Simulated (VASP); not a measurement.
Write the native input for VASP 6.6.1 that does the following.

| Quantity | Value |
| --- | --- |
| Task | single point |
| Functional | LDA |
| Potentials or basis | VASP PAW LDA potentials, release 64 (B) |
| Cutoff | 500 eV |
| k mesh | 23 × 23 × 23 |
| Occupations | fermi-dirac, width 0.05 eV |
| Spin | no spin polarisation |
| Dipole correction | no |
| Further INCAR settings | ALGO = Normal; EDIFF = 1e-06; NBANDS = 8 |

The structure of B lies in POSCAR:

```
B
1.0
   -1.1487543347      1.1487543347      1.1487543347
    1.1487543347     -1.1487543347      1.1487543347
    1.1487543347      1.1487543347     -1.1487543347
B
1
Direct
    0.0000000000      0.0000000000      0.0000000000
```

This isn't the form of B at room conditions, which is rhombohedral.

The input as run:

INCAR

```
SYSTEM = B
PREC = Accurate
ENCUT = 500
EDIFF = 1E-6
ISMEAR = -1
SIGMA = 0.05
LREAL = .False.
LASPH = .True.
NELM = 120
ALGO = Normal
ISIF = 2
LWAVE = .False.
LCHARG = .True.
GGA = CA
LELF = .True.
LVHAR = .True.
NBANDS = 8
GGA_COMPAT = .False.
```

KPOINTS

```
regular mesh
0
Gamma
  23 23 23
  0 0 0
```

Potentials or basis: VASP PAW LDA potentials, release 64 (B).

Launch:

```bash
$ cat potpaw_LDA.64/B/POTCAR > POTCAR
$ mpirun -np 1 vasp_std > vasp.out
```

It gave:

```yaml
Pressure: -5.2 GPa
Band_gap_on_the_k_mesh: zero (an odd number of electrons rules out a gap without spin polarisation)
```

Caveat: the cell stands under tension; an odd number of electrons without spin polarisation forces a metal; a magnetic or distorted state may lie lower.

It took 4.6 s on 1 thread of Intel Xeon 8481C (shared host), peak memory 0.11 GiB.
